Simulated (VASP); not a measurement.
GaN: single point with r2SCAN

GaN:

```xyz
2
Lattice="0.0427 2.2535 2.2535 2.2535 0.0427 2.2535 2.2535 2.2535 0.0427" Properties=species:S:1:pos:R:3 pbc="T T T"
Ga   -0.1538   -0.1538   -0.1538
N     2.4286    2.4286    2.4286
```

This cell differs from its parent crystal: strained and its atoms moved.

| Property | Result |
| --- | --- |
| Program | VASP 6.6.1 |
| Task | single point |
| Functional | r2SCAN |
| Potentials or basis | VASP PAW PBE potentials, release 64 (Ga_d, N) |
| Cutoff | 520 eV |
| k mesh | 12 × 12 × 12 |
| Occupations | gaussian, width 0.02 eV |
| Spin | no spin polarisation |
| Dipole correction | no |
| Further INCAR settings | ALGO = Normal; EDIFF = 1e-07; NBANDS = 16 |

```yaml
Pressure: -9.0 GPa
Largest_force: 0.259 eV/Å
Band_gap_on_the_k_mesh: 0.65 eV, indirect (least direct gap 0.99 eV)
```

Forces on the atoms (eV/Å):
```
Ga  -0.150 -0.150 -0.150
N    0.150  0.150  0.150
```

Stress tensor (GPa, compression positive):
```
-9.01  0.60  0.60
 0.60 -9.01  0.60
 0.60  0.60 -9.01
```

Levels at points of the mesh, in eV from the valence-band top:
```tsv
k point	band 5	band 6	band 7	band 8	band 9	band 10	band 11	band 12	band 13	band 14
(0.00, 0.00, 0.00)	-14.39	-14.39	-0.55	-0.55	0.00	0.99	11.73	13.20	13.20	16.20
(0.50, 0.00, 0.00)	-14.22	-13.28	-7.64	-1.07	-0.59	4.96	7.17	10.36	10.95	14.84
(0.50, 0.50, 0.00)	-14.19	-12.11	-6.41	-2.79	-2.26	0.65	7.20	11.56	14.22	15.48
(0.50, 0.50, 0.50)	-14.28	-13.76	-7.04	-0.49	-0.49	4.90	7.84	9.42	9.42	16.00
```

Wall time 2.4 min on 1 thread of AMD EPYC 9R45 96-Core Processor (Zen 5) (shared host), peak memory 0.16 GiB.

Caveat: the cell differs from its parent crystal (strained and its atoms moved); the PAW data sets were made with another functional, which shifts forces and pressure a little. A k mesh can miss the band edges.
